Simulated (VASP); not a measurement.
# ZnCd3S4 (P-43m) in VASP: relaxation of cell and atoms with LDA

Aim: the relaxation of cell and atoms of ZnCd3S4 with LDA.

Everything below comes from runs of VASP 6.6.1. Logs are shortened: lines on timing, memory, paths and dates and some standing lists are left out, and cuts for length are marked.

## 1. The cell of the first run

It takes space group P-43m (No. 215, cubic). Conventional cell: a = 5.760 Å, b = 5.760 Å, c = 5.760 Å, α = 90.00°, β = 90.00°, γ = 90.00°. Within 3.1 Å of Zn (site symmetry -43m) lie 4 S at 2.36 Å. Within 3.4 Å of Cd (site symmetry -42m) lie 4 S at 2.54 Å. Within 3.1 Å of S (site symmetry 3m) lie 1 Zn at 2.36 Å and 3 Cd at 2.54 Å.

## 2. Relaxation of cell and atoms, LDA

The input, INCAR:

```
ALGO     = Normal         # electronic algorithm
EDIFF    = 1E-7           # SCF threshold, eV
EDIFFG   = -0.02          # ionic threshold
ENCUT    = 500            # plane-wave cutoff, eV
GGA_COMPAT= False        
IBRION   = 2              # ionic algorithm
ISIF     = 3              # what is computed and relaxed
ISMEAR   = 0              # smearing method
LASPH    = True           # aspherical terms in the spheres
LCHARG   = False          # write CHGCAR
LREAL    = False          # projectors in reciprocal space
LWAVE    = False          # write WAVECAR
NELM     = 120            # most SCF steps
NELMIN   = 4            
NSW      = 80             # ionic steps
PREC     = Accurate       # precision mode
SIGMA    = 0.01           # smearing width, eV
```

The input, KPOINTS:

```
k-points
0
Gamma
  4 4 4
```

The input, POSCAR:

```
ZnCd3S4
1.0
    5.7595460000      0.0000000000      0.0000000000
    0.0000000000      5.7595460000      0.0000000000
    0.0000000000      0.0000000000      5.7595460000
Zn Cd S
1 3 4
Direct
    0.0000000000      0.0000000000      0.0000000000
    0.0000000000      0.5000000000      0.5000000000
    0.5000000000      0.5000000000      0.0000000000
    0.5000000000      0.0000000000      0.5000000000
    0.7636090000      0.7636090000      0.2363910000
    0.7636090000      0.2363910000      0.7636090000
    0.2363910000      0.7636090000      0.7636090000
    0.2363910000      0.2363910000      0.2363910000
```

Potentials or basis: VASP PAW LDA potentials, release 64 (Zn, Cd, S).

On the command line:

```
$ cat potpaw_LDA.64/Zn/POTCAR potpaw_LDA.64/Cd/POTCAR potpaw_LDA.64/S/POTCAR > POTCAR
$ mpirun -np 1 vasp_std > vasp.out
```

OUTCAR:

```text
EDIFF = 1E-7
   EDIFFG = -0.02
   ENCUT = 500
   IBRION = 2
   ISIF = 3
   ISMEAR = 0
   LASPH = True
   LREAL = False
   NELM = 120
   NELMIN = 4
   NSW = 80
   PREC = Accurate

 ion  position               nearest neighbor table
   1  0.000  0.000  0.000-   5 2.36   6 2.36   7 2.36   8 2.36
   2  0.000  0.500  0.500-   5 2.54   6 2.54   7 2.54   8 2.54
   3  0.500  0.500  0.000-   5 2.54   6 2.54   7 2.54   8 2.54
   4  0.500  0.000  0.500-   5 2.54   6 2.54   7 2.54   8 2.54
   5  0.764  0.764  0.236-   1 2.36   2 2.54   3 2.54   4 2.54
   6  0.764  0.236  0.764-   1 2.36   2 2.54   3 2.54   4 2.54
   7  0.236  0.764  0.764-   1 2.36   2 2.54   3 2.54   4 2.54
   8  0.236  0.236  0.236-   1 2.36   2 2.54   3 2.54   4 2.54

  LATTYP: Found a simple cubic cell.
 ALAT       =     5.7595460000

  Lattice vectors:

 A1 = (   5.7595460000,   0.0000000000,   0.0000000000)
 A2 = (   0.0000000000,   5.7595460000,   0.0000000000)
 A3 = (   0.0000000000,   0.0000000000,   5.7595460000)

Analysis of symmetry for initial positions (statically):
=====================================================================
 Subroutine PRICEL returns:
 Original cell was already a primitive cell.

 Routine SETGRP: Setting up the symmetry group for a
 simple cubic supercell.

 Subroutine GETGRP returns: Found 24 space group operations
 (whereof 24 operations were pure point group operations)
 out of a pool of 48 trial point group operations.

The static configuration has the point symmetry T_d .

Analysis of symmetry for dynamics (positions and initial velocities):
=====================================================================
 Subroutine PRICEL returns:
 Original cell was already a primitive cell.

 Routine SETGRP: Setting up the symmetry group for a
 simple cubic supercell.

 Subroutine GETGRP returns: Found 24 space group operations
 (whereof 24 operations were pure point group operations)
 out of a pool of 48 trial point group operations.

The dynamic configuration has the point symmetry T_d .

 Subroutine INISYM returns: Found 24 space group operations
 (whereof 24 operations are pure point group operations),
 and found     1 'primitive' translations

----------------------------------------------------------------------------------------

                                     Primitive cell

  volume of cell :     191.0578

  direct lattice vectors                    reciprocal lattice vectors
[... 73 lines left out ...]
   NGXF,Y,Z  is equivalent  to a cutoff of  24.25, 24.25, 24.25 a.u.
 SYSTEM =  unknown system
   PREC   = accura    normal or accurate (medium, high low for compatibility)
   ISTART =      0    job   : 0-new  1-cont  2-samecut
   ICHARG =      2    charge: 1-file 2-atom 10-const
   ISPIN  =      1    spin polarized calculation?
   LNONCOLLINEAR =      F non collinear calculations
   LSORBIT =      F    spin-orbit coupling
   LASPH  =      T    aspherical Exc in radial PAW
   ENCUT  =  500.0 eV  36.75 Ry    6.06 a.u.  10.50 10.50 10.50*2*pi/ulx,y,z
   NELM   =    120;   NELMIN=  4; NELMDL= -5     # of ELM steps
   EDIFF  = 0.1E-06   stopping-criterion for ELM
   LREAL  =      F    real-space projection
   EDIFFG = -.2E-01   stopping-criterion for IOM
   NSW    =     80    number of steps for IOM
   IBRION =      2    ionic relax: 0-MD 1-quasi-New 2-CG
   NFREE  =      1    steps in history (QN), initial steepest desc. (CG)
   ISIF   =      3    stress and relaxation
   ISYM   =      2    0-nonsym 1-usesym 2-fastsym
   POTIM  = 0.5000    time-step for ionic-motion
   TEBEG  =    0.0;   TEEND  =   0.0 temperature during run
   PSTRESS=    0.0 pullay stress
   NELECT =      72.0000    total number of electrons
   NUPDOWN=      -1.0000    fix difference up-down
   EMIN   =  10.00;   EMAX   =-10.00  energy-range for DOS
   EFERMI =   0.00;   METHOD = LEGACY
   ISMEAR =     0;   SIGMA  =   0.01  broadening in eV -4-tet -1-fermi 0-gaus
   EFERMI_NEDOS =   21; number of points for ismear=-14 and -15
   IALGO  =     38    algorithm
   IMIX   =      4    mixing-type and parameters
     AMIX     =   0.40;   BMIX     =  1.00
     AMIX_MAG =   1.60;   BMIX_MAG =  1.00
  volume/ion in A,a.u.               =      23.88       161.17
  Fermi-wavevector in a.u.,A,eV,Ry     =   1.182490  2.234582 19.024784  1.398282
  Thomas-Fermi vector in A             =   2.318743
   LORBIT       =      0    0 simple, 1 ext, 2 COOP (PROOUT), +10 PAW based schemes
   GGA     = CA    functional components
   LHFCALC =     F    Hartree Fock is set to
   AEXX    =    0.0000 exact exchange contribution
   IVDW    =     0    specifies the selected vdW correction
   LEPSILON=     F    determine dielectric tensor
   LRPA    =     F    only Hartree local field effects (RPA)
 conjugate gradient relaxation of ions
 non-spin polarized calculation
 Gauss-broadening in eV      SIGMA  =   0.01
  energy-cutoff  :      500.00
  volume of cell :      191.06
 maximum number of plane-waves:      4945
   NGX = 21   NGY = 21   NGZ = 21

--------------------------------------- Ionic step        1  -------------------------------------------

 number of electron      71.9999942 magnetization

 Free energy of the ion-electron system (eV)
  ---------------------------------------------------
  ext. energy  EPLUGINS =         0.00000000
  ---------------------------------------------------
  free energy    TOTEN  =       -30.22583492 eV

  energy without entropy =      -30.22583492  energy(sigma->0) =      -30.22583492

------------------------ aborting loop because EDIFF is reached ----------------------------------------

  FORCE on cell =-STRESS in cart. coord.  units (eV):
  Direction    XX          YY          ZZ          XY          YZ          ZX
  --------------------------------------------------------------------------------------
  -------------------------------------------------------------------------------------
  Total       -4.2986254     -4.2986254     -4.2986254      0.0000000     -0.0000000      0.0000000
  in kB      -36.0475231    -36.0475231    -36.0475231      0.0000000     -0.0000000      0.0000000
  external PRESSURE =     -36.0475231 kB  Pullay stress =       0.0000000 kB
[... 71 lines left out ...]
--------------------------------------- Ionic step        3  -------------------------------------------

 number of electron      71.9999995 magnetization

 Free energy of the ion-electron system (eV)
  ---------------------------------------------------
  ext. energy  EPLUGINS =         0.00000000
  ---------------------------------------------------
  free energy    TOTEN  =       -30.35078414 eV

  energy without entropy =      -30.35078414  energy(sigma->0) =      -30.35078414

 E-fermi :   1.7331     XC(G=0):  -9.8826

 val. band max:        1.6558663613   @ k =   0.0000   0.0000   0.0000
 cond. band min:       2.8366987051   @ k =   0.0000   0.0000   0.0000
 fundamental gap:      1.1808323438
 Fermi energy:         1.7330785998

 k-point     1 :       0.0000    0.0000    0.0000
  band No.  band energies     occupation
      1     -11.1221      2.00000
      2     -10.2948      2.00000
      3     -10.2948      2.00000
      4     -10.2948      2.00000
      5      -6.1871      2.00000
      6      -6.1871      2.00000
[... 484 lines left out ...]
  FREE ENERGIE OF THE ION-ELECTRON SYSTEM (eV)
  ---------------------------------------------------
  free  energy   TOTEN  =       -30.3507841399 eV

  energy  without entropy=      -30.3507841399  energy(sigma->0) =      -30.35078414

 reached required accuracy - stopping structural energy minimisation
```

OSZICAR:

```text
N       E                     dE             d eps       ncg     rms          rms(c)
DAV:   1     0.576610992356E+03    0.57661E+03   -0.33549E+04   860   0.160E+03
DAV:   2     0.295691243143E+02   -0.54704E+03   -0.53106E+03   898   0.402E+02
DAV:   3    -0.301902037634E+02   -0.59759E+02   -0.58526E+02   987   0.128E+02
[... 34 lines left out ...]
DAV:   6    -0.303507844856E+02    0.87234E-05   -0.36194E-04  1049   0.148E-01    0.480E-02
DAV:   7    -0.303507845593E+02   -0.73789E-07   -0.81455E-05   924   0.801E-02    0.234E-02
DAV:   8    -0.303507843433E+02    0.21602E-06   -0.68070E-06   921   0.147E-02    0.697E-03
DAV:   9    -0.303507841324E+02    0.21094E-06   -0.11158E-06   943   0.113E-02    0.120E-03
DAV:  10    -0.303507841399E+02   -0.75233E-08   -0.99104E-08   496   0.208E-03
   3 F= -.30350784E+02 E0= -.30350784E+02  d E =-.124949E+00
```

It took 3.7 min on 1 thread of Intel Xeon 8481C, shared host; peak memory 0.26 GiB.

Results:

| Property | Result |
| --- | --- |
| Free energy | -30.3508 eV |
| Relaxed volume | 22.56 Å³/atom |
| Relaxed cell | a = 5.652 Å, b = 5.652 Å, c = 5.652 Å, α = 90.00°, β = 90.00°, γ = 90.00° |
| Space group after relaxing (to 0.1 Å) | P-43m (No. 215) |
| Energy gained by relaxing | 15.6 meV/atom |
| Ionic steps | 3 |
| Pressure after relaxing | 0.0 GPa |
| Largest force after relaxing | 0.006 eV/Å |
| Band gap on the k mesh | 1.18 eV |

Forces on the atoms (eV/Å):
```
Zn   0.000  0.000  0.000
Cd   0.000  0.000  0.000
Cd   0.000  0.000  0.000
Cd   0.000  0.000  0.000
S    0.004  0.004 -0.004
S    0.004 -0.004  0.004
S   -0.004  0.004  0.004
S   -0.004 -0.004 -0.004
```

Step by step:
| step | energy change (eV) | largest force (eV/Å) | pressure (GPa) | volume (Å³) |
| --- | --- | --- | --- | --- |
| 1 | 0.0000 | 0.0389 | -3.60 | 191.06 |
| 2 | -0.1049 | 0.0273 | 1.66 | 176.58 |
| 3 | -0.1249 | 0.0064 | 0.00 | 180.51 |

Final structure:
```
CELL_PARAMETERS angstrom
5.65154 0.00000 0.00000
0.00000 5.65154 0.00000
0.00000 0.00000 5.65154
ATOMIC_POSITIONS crystal
Zn 0.00000 0.00000 0.00000
Cd 0.00000 0.50000 0.50000
Cd 0.50000 0.50000 0.00000
Cd 0.50000 0.00000 0.50000
S 0.76347 0.76347 0.23653
S 0.76347 0.23653 0.76347
S 0.23653 0.76347 0.76347
S 0.23653 0.23653 0.23653
```

Levels at points of the mesh, in eV from the valence-band top:
| k point | band 34 | band 35 | band 36 | band 37 | band 38 | band 39 |
| --- | --- | --- | --- | --- | --- | --- |
| (0.00, 0.00, 0.00) | 0.00 | 0.00 | 0.00 | 1.18 | 3.27 | 3.27 |
| (0.50, 0.00, 0.00) | -1.26 | -0.98 | -0.98 | 3.62 | 3.63 | 4.54 |
| (0.50, 0.50, 0.00) | -0.96 | -0.95 | -0.53 | 3.92 | 4.47 | 4.47 |
| (0.50, 0.50, 0.50) | -0.79 | -0.62 | -0.62 | 2.74 | 2.94 | 2.94 |
